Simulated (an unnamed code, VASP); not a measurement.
## AlNi: VASP beside the unnamed code

```xyz
4
Lattice="3.6160 0.0000 0.0000 -1.8080 3.1315 0.0000 0.0000 0.0000 5.0248" Properties=species:S:1:pos:R:3 pbc="T T T"
Ni    0.0000    0.0000    0.0000
Ni    0.0000    0.0000    2.5124
Al    0.0000    2.0877    1.2562
Al    1.8080    1.0438    3.7686
```

Alike in both runs: task single point; functional PBE; k mesh 11 × 11 × 7; occupations fermi-dirac, width 0.1 eV; no spin polarisation.

|  | VASP | unnamed code |
| --- | --- | --- |
| version | VASP 6.6.1 | unnamed code |
| potentials or method | VASP PAW PBE potentials, release 64 (Ni, Al), cutoff 520 eV | all-electron LAPW, scalar-relativistic |

```tsv
	VASP	unnamed code	unnamed code less VASP
pressure (GPa)	-0.1	0.0	+0.02
traceless stress, the component that is largest in VASP (GPa)	0.11	-0.01	-0.114
```

The unnamed code ran all-electron here, and VASP with PAW potentials.

Run times:

- unnamed code: 77 s of wall time on 1 thread of an AMD EPYC 7R43 (Zen 3), started by `dft run input.yaml --threads 1 --pin off --max-ram 3072MiB --backend cpu --events-out ev --progress --plain --runs-dir out`.

Each time is that of a single run on a shared host, so it is rough. A time includes anything else that the run computed. The unnamed code was a development build. These times show the scale of the cost.
